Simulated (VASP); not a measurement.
The system is HfZrSe4.

```
CELL_PARAMETERS angstrom
-2.96794 2.96794 3.79988
2.96794 -2.96794 3.79988
2.96794 2.96794 -3.79988
ATOMIC_POSITIONS crystal
Zr 0.50000 0.50000 0.00000
Hf 0.00000 0.00000 0.00000
Se 0.03450 0.03450 0.33664
Se 0.96550 0.30215 0.00000
Se 0.30215 0.96550 0.00000
Se 0.69785 0.69785 0.66336
```

The cell was generated, and may not be a known phase.

```yaml
Program: VASP 6.6.1
Task: relaxation of cell and atoms
Functional: PBE
Potentials_or_basis: VASP PAW PBE potentials, release 64 (Zr_sv, Hf_pv, Se)
Cutoff: 500 eV
k_mesh: 4 × 4 × 4
Occupations: gaussian, width 0.1 eV
Spin: no spin polarisation
```

At the start: pressure 105.7 GPa; volume 22.31 Å³/atom.

Problem. How do energy, volume and symmetry change on relaxing?

Solution. Over 55 steps the energy falls by 7034.6 meV/atom and the volume is 33.07 Å³/atom (+48.2 %); space group I-42m (No. 121, to 0.1 Å) before and after.

The path:
```csv
step,energy change (eV),largest force (eV/Å),pressure (GPa),volume (Å³)
1,0.0000,40.5869,105.68,133.89
3,-22.3851,1.5730,-6.39,545.94
5,-31.2825,1.8054,-11.43,280.82
7,-40.7112,1.1346,-5.68,164.03
9,-40.9996,0.8152,-1.04,154.55
11,-41.0032,0.8013,-0.15,153.13
13,-41.3119,0.2518,0.49,150.88
15,-41.3293,0.1720,-0.37,152.76
17,-41.3425,0.1685,-0.58,153.81
19,-41.3539,0.1858,0.30,153.28
21,-41.3726,0.1547,0.24,155.24
23,-41.4533,0.1437,0.47,163.90
25,-41.4966,0.7239,1.74,175.31
27,-41.5164,0.7539,1.57,177.99
29,-41.5745,0.8910,1.22,188.64
31,-41.2869,1.7240,3.02,230.21
33,-41.5547,1.1858,1.46,218.08
35,-41.5993,0.9204,0.34,235.49
37,-41.6381,0.8136,0.13,236.17
39,-41.8763,0.5449,0.02,217.99
41,-41.9196,0.7802,0.33,204.24
43,-42.0837,0.2667,-1.46,198.04
45,-42.1361,0.0851,0.40,189.32
47,-42.1681,0.2893,-0.45,190.31
49,-42.1759,0.1732,0.23,188.67
51,-42.1957,0.0825,0.21,192.11
53,-42.2018,0.1274,-0.72,200.98
55,-42.2078,0.0061,-0.02,198.39
```

Final structure:
```xyz
6
Lattice="-2.8660 2.8660 6.0383 2.8660 -2.8660 6.0383 2.8660 2.8660 -6.0383" Properties=species:S:1:pos:R:3 pbc="T T T"
Zr    0.0000    0.0000    6.0383
Hf    0.0000    0.0000    0.0000
Se    1.4220    1.4220   -1.5339
Se   -1.4440    1.4440    7.5722
Se    1.4440   -1.4440    7.5722
Se    1.4440    1.4440    4.5044
```

Caveat: the volume moved by over 15 % at a fixed basis, so the end points are rough.

The PBE cell relaxation behind this (6 atoms in its input) took 13 min (wall time) on 8 MPI ranks of Intel Xeon Platinum 8375C (Ice Lake). The command was `mpirun -np 8 vasp_std > vasp.out`. The host was shared with other jobs, which can slow a run.
